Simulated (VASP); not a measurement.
# Li16O7 (a cell with a defect) in VASP: relaxation of the atoms with PBE

Aim: the relaxation of the atoms of Li16O7 (a cell with a defect) with PBE.

Everything below comes from runs of VASP 6.6.1. Logs are shortened: lines on timing, memory, paths and dates and some standing lists are left out, and cuts for length are marked.

## Step 1: The cell of the first run

The cell holds a defect, 23 atoms: a = 6.581 Å, b = 6.581 Å, c = 6.581 Å, α = 60.00°, β = 60.00°, γ = 60.00°.

## Step 2: Relaxation of the atoms, PBE (atoms taken out)

Input file INCAR:

```
  PREC = Accurate
  ENCUT = 650
  EDIFF = 1E-7
  ISMEAR = -1
  SIGMA = 0.01
  LREAL = False
  LASPH = True
  NELM = 120
  ALGO = Normal
  ISIF = 2
  LWAVE = False
  LCHARG = False
  GGA = PE
  IBRION = 2
  NSW = 60
  EDIFFG = -0.03
  NELECT = 88.0
  GGA_COMPAT = False
  NELMIN = 4
```

Input file KPOINTS:

```
regular mesh
0
Gamma
  4 4 4
```

Input file POSCAR:

```
Li16O7
1.0
    0.0000000000      4.6537087638      4.6537087638
    4.6537087638      0.0000000000      4.6537087638
    4.6537087638      4.6537087638      0.0000000000
Li O
16 7
Direct
    0.3750000000      0.3750000000      0.3750000000
    0.3750000000      0.3750000000      0.8750000000
    0.3750000000      0.8750000000      0.3750000000
    0.3750000000      0.8750000000      0.8750000000
    0.8750000000      0.3750000000      0.3750000000
    0.8750000000      0.3750000000      0.8750000000
    0.8750000000      0.8750000000      0.3750000000
    0.8750000000      0.8750000000      0.8750000000
    0.1250000000      0.1250000000      0.1250000000
    0.1250000000      0.1250000000      0.6250000000
    0.1250000000      0.6250000000      0.1250000000
    0.1250000000      0.6250000000      0.6250000000
    0.6250000000      0.1250000000      0.1250000000
    0.6250000000      0.1250000000      0.6250000000
    0.6250000000      0.6250000000      0.1250000000
    0.6250000000      0.6250000000      0.6250000000
    0.0000000000      0.0000000000      0.5000000000
    0.0000000000      0.5000000000      0.0000000000
    0.0000000000      0.5000000000      0.5000000000
    0.5000000000      0.0000000000      0.0000000000
    0.5000000000      0.0000000000      0.5000000000
    0.5000000000      0.5000000000      0.0000000000
    0.5000000000      0.5000000000      0.5000000000
```

Potentials or basis: VASP PAW PBE potentials, release 64 (Li_sv, O).

Started as:

```
cat potpaw_PBE.64/Li_sv/POTCAR potpaw_PBE.64/O/POTCAR > POTCAR
mpirun -np 1 vasp_std > vasp.out
```

OUTCAR:

```text
PREC = Accurate
   ENCUT = 650
   EDIFF = 1E-7
   ISMEAR = -1
   LREAL = False
   LASPH = True
   NELM = 120
   ISIF = 2
   GGA = PE
   IBRION = 2
   NSW = 60
   EDIFFG = -0.03
   NELECT = 88.0
   NELMIN = 4

 ion  position               nearest neighbor table
   1  0.375  0.375  0.375-  19 2.02  21 2.02  22 2.02  23 2.02  14 2.33  15 2.33  10 2.33  11 2.33
                            12 2.33  13 2.33
   2  0.375  0.375  0.875-  18 2.02  20 2.02  22 2.02  23 2.02  14 2.33  16 2.33   9 2.33  11 2.33
                            12 2.33  13 2.33
   3  0.375  0.875  0.375-  17 2.02  20 2.02  21 2.02  23 2.02  15 2.33  16 2.33   9 2.33  10 2.33
                            12 2.33  13 2.33
   4  0.375  0.875  0.875-  20 2.02  21 2.02  22 2.02  14 2.33  15 2.33  16 2.33   9 2.33  10 2.33
                            11 2.33
   5  0.875  0.375  0.375-  17 2.02  18 2.02  19 2.02  23 2.02  15 2.33  16 2.33   9 2.33  10 2.33
                            11 2.33  14 2.33
   6  0.875  0.375  0.875-  18 2.02  19 2.02  22 2.02  13 2.33  15 2.33  16 2.33   9 2.33  10 2.33
                            12 2.33
   7  0.875  0.875  0.375-  17 2.02  19 2.02  21 2.02  13 2.33  14 2.33  16 2.33   9 2.33  11 2.33
                            12 2.33
   8  0.875  0.875  0.875-  17 2.02  18 2.02  20 2.02  13 2.33  14 2.33  15 2.33  10 2.33  11 2.33
                            12 2.33
   9  0.125  0.125  0.125-  17 2.02  18 2.02  20 2.02   5 2.33   6 2.33   7 2.33   2 2.33   3 2.33
[... 25 lines left out ...]
  22  0.500  0.500  0.000-   1 2.02   2 2.02   4 2.02   6 2.02  11 2.02  13 2.02  15 2.02  16 2.02

  23  0.500  0.500  0.500-   1 2.02   2 2.02   3 2.02   5 2.02  12 2.02  14 2.02  15 2.02  16 2.02

  LATTYP: Found a face centered cubic cell.
 ALAT       =     9.3074175276

  Lattice vectors:

 A1 = (   0.0000000000,   4.6537087638,   4.6537087638)
 A2 = (   4.6537087638,   0.0000000000,   4.6537087638)
 A3 = (   4.6537087638,   4.6537087638,   0.0000000000)

Analysis of symmetry for initial positions (statically):
=====================================================================
 Subroutine PRICEL returns:
 Original cell was already a primitive cell.

 Routine SETGRP: Setting up the symmetry group for a
 face centered cubic supercell.

 Subroutine GETGRP returns: Found 48 space group operations
 (whereof 48 operations were pure point group operations)
 out of a pool of 48 trial point group operations.

The static configuration has the point symmetry O_h .

Analysis of symmetry for dynamics (positions and initial velocities):
=====================================================================
 Subroutine PRICEL returns:
 Original cell was already a primitive cell.

 Routine SETGRP: Setting up the symmetry group for a
 face centered cubic supercell.

 Subroutine GETGRP returns: Found 48 space group operations
 (whereof 48 operations were pure point group operations)
[... 123 lines left out ...]
   LSORBIT =      F    spin-orbit coupling
   LASPH  =      T    aspherical Exc in radial PAW
   ENCUT  =  650.0 eV  47.77 Ry    6.91 a.u.  13.68 13.68 13.68*2*pi/ulx,y,z
   NELM   =    120;   NELMIN=  4; NELMDL= -5     # of ELM steps
   EDIFF  = 0.1E-06   stopping-criterion for ELM
   LREAL  =      F    real-space projection
   EDIFFG = -.3E-01   stopping-criterion for IOM
   NSW    =     60    number of steps for IOM
   IBRION =      2    ionic relax: 0-MD 1-quasi-New 2-CG
   NFREE  =      1    steps in history (QN), initial steepest desc. (CG)
   ISIF   =      2    stress and relaxation
   ISYM   =      2    0-nonsym 1-usesym 2-fastsym
   POTIM  = 0.5000    time-step for ionic-motion
   TEBEG  =    0.0;   TEEND  =   0.0 temperature during run
   PSTRESS=    0.0 pullay stress
   NELECT =      88.0000    total number of electrons
   NUPDOWN=      -1.0000    fix difference up-down
   EMIN   =  10.00;   EMAX   =-10.00  energy-range for DOS
   EFERMI =   0.00;   METHOD = LEGACY
   ISMEAR =    -1;   SIGMA  =   0.01  broadening in eV -4-tet -1-fermi 0-gaus
   EFERMI_NEDOS =   21; number of points for ismear=-14 and -15
   IALGO  =     38    algorithm
   IMIX   =      4    mixing-type and parameters
     AMIX     =   0.40;   BMIX     =  1.00
     AMIX_MAG =   1.60;   BMIX_MAG =  1.00
  volume/ion in A,a.u.               =       8.76        59.14
  Fermi-wavevector in a.u.,A,eV,Ry     =   1.241919  2.346886 20.985112  1.542362
  Thomas-Fermi vector in A             =   2.376296
   LORBIT       =      0    0 simple, 1 ext, 2 COOP (PROOUT), +10 PAW based schemes
   GGA     = PE    functional components
   LHFCALC =     F    Hartree Fock is set to
   AEXX    =    0.0000 exact exchange contribution
   IVDW    =     0    specifies the selected vdW correction
   LEPSILON=     F    determine dielectric tensor
   LRPA    =     F    only Hartree local field effects (RPA)
 conjugate gradient relaxation of ions
 non-spin polarized calculation
  energy-cutoff  :      650.00
  volume of cell :      201.57
 maximum number of plane-waves:      7640
 NGX is ok and might be reduce to    56

--------------------------------------- Ionic step        1  -------------------------------------------

 number of electron      87.9999961 magnetization

 Free energy of the ion-electron system (eV)
  ---------------------------------------------------
  ext. energy  EPLUGINS =         0.00000000
  ---------------------------------------------------
  free energy    TOTEN  =      -107.80562207 eV

  energy without entropy =     -107.80437134  energy(sigma->0) =     -107.80499671

------------------------ aborting loop because EDIFF is reached ----------------------------------------

  FORCE on cell =-STRESS in cart. coord.  units (eV):
  Direction    XX          YY          ZZ          XY          YZ          ZX
  --------------------------------------------------------------------------------------
  -------------------------------------------------------------------------------------
  Total      -11.6004260    -11.6004260    -11.6004260      0.0000000      0.0000000     -0.0000000
  in kB      -92.2055197    -92.2055197    -92.2055197      0.0000000      0.0000000     -0.0000000
  external PRESSURE =     -92.2055197 kB  Pullay stress =       0.0000000 kB
[... 272 lines left out ...]
--------------------------------------- Ionic step        6  -------------------------------------------

 number of electron      87.9999992 magnetization

 Free energy of the ion-electron system (eV)
  ---------------------------------------------------
  ext. energy  EPLUGINS =         0.00000000
  ---------------------------------------------------
  free energy    TOTEN  =      -110.34681243 eV

  energy without entropy =     -110.34681243  energy(sigma->0) =     -110.34681243

 E-fermi :   1.3117     XC(G=0):  -9.0765

 val. band max:        0.9855909874   @ k =   0.0000   0.0000   0.0000
 cond. band min:       3.1540467492   @ k =   0.0000   0.0000   0.0000
 fundamental gap:      2.1684557617
 Fermi energy:         1.3117309835

 k-point     1 :       0.0000    0.0000    0.0000
  band No.  band energies     occupation
      1     -41.8945      2.00000
      2     -41.8256      2.00000
      3     -41.8198      2.00000
      4     -41.8198      2.00000
      5     -41.8198      2.00000
      6     -41.8059      2.00000
[... 511 lines left out ...]
  FREE ENERGIE OF THE ION-ELECTRON SYSTEM (eV)
  ---------------------------------------------------
  free  energy   TOTEN  =      -110.3468124302 eV

  energy  without entropy=     -110.3468124302  energy(sigma->0) =     -110.34681243

 reached required accuracy - stopping structural energy minimisation
```

It took 33 min on 1 thread of AMD EPYC 9755, shared host; peak memory 0.48 GiB.

What came out:

```yaml
Free_energy: -110.3468 eV
Energy_gained_by_relaxing: 110.5 meV/atom
Ionic_steps: 6
Largest_force_after_relaxing: 0.029 eV/Å
```

Forces in eV/Å, atoms in the order of the input:
```
Li   0.004  0.004  0.004
Li  -0.004 -0.004  0.004
Li  -0.004  0.004 -0.004
Li   0.017 -0.017 -0.017
Li   0.004 -0.004 -0.004
Li  -0.017  0.017 -0.017
Li  -0.017 -0.017  0.017
Li   0.017  0.017  0.017
Li  -0.017 -0.017 -0.017
Li   0.017  0.017 -0.017
Li   0.017 -0.017  0.017
Li  -0.004  0.004  0.004
Li  -0.017  0.017  0.017
Li   0.004 -0.004  0.004
Li   0.004  0.004 -0.004
Li  -0.004 -0.004 -0.004
O    0.000  0.000  0.000
O    0.000  0.000  0.000
O    0.000  0.000  0.000
O    0.000  0.000  0.000
O    0.000  0.000  0.000
O    0.000  0.000  0.000
O    0.000  0.000  0.000
```

Step by step:
| step | energy change (eV) | largest force (eV/Å) | pressure (GPa) |
| --- | --- | --- | --- |
| 1 | 0.0000 | 2.0691 | -9.22 |
| 2 | -1.3925 | 1.3390 | -8.64 |
| 3 | -2.3390 | 0.7941 | -6.83 |
| 4 | -2.3417 | 0.7764 | -6.93 |
| 5 | -2.5338 | 0.1617 | -6.72 |
| 6 | -2.5412 | 0.0291 | -6.64 |

Final structure:
```
Li O
1.0
     0.00000    4.65371    4.65371
     4.65371    0.00000    4.65371
     4.65371    4.65371    0.00000
Li O
16 7
Direct
  0.38078 0.38078 0.38078
  0.38078 0.38078 0.85767
  0.38078 0.85767 0.38078
  0.42842 0.85719 0.85719
  0.85767 0.38078 0.38078
  0.85719 0.42842 0.85719
  0.85719 0.85719 0.42842
  0.85719 0.85719 0.85719
  0.14281 0.14281 0.14281
  0.14281 0.14281 0.57158
  0.14281 0.57158 0.14281
  0.14233 0.61922 0.61922
  0.57158 0.14281 0.14281
  0.61922 0.14233 0.61922
  0.61922 0.61922 0.14233
  0.61922 0.61922 0.61922
  0.00000 0.00000 0.50000
  0.00000 0.50000 0.00000
  0.00000 0.50000 0.50000
  0.50000 0.00000 0.00000
  0.50000 0.00000 0.50000
  0.50000 0.50000 0.00000
  0.50000 0.50000 0.50000
```

Levels at points of the mesh, in eV from the Fermi level:
```
           k point  band 40  band 41  band 42  band 43  band 44  band 45  band 46  band 47  band 48  band 49
(0.00, 0.00, 0.00)    -0.54    -0.54    -0.33    -0.33    -0.33     1.84     4.62     5.30     5.30     7.44
(0.50, 0.00, 0.00)    -0.99    -0.71    -0.71    -0.44    -0.44     2.89     5.35     6.03     6.03     6.12
(0.50, 0.50, 0.00)    -0.91    -0.89    -0.77    -0.77    -0.57     3.16     5.12     5.71     6.31     6.31
```

Caveat: the cell carries a net charge on a neutralising background, which shifts energy and pressure; the cell differs from its parent crystal (atoms taken out); the cell is charged against a uniform background, so pressure and absolute levels hang on convention.
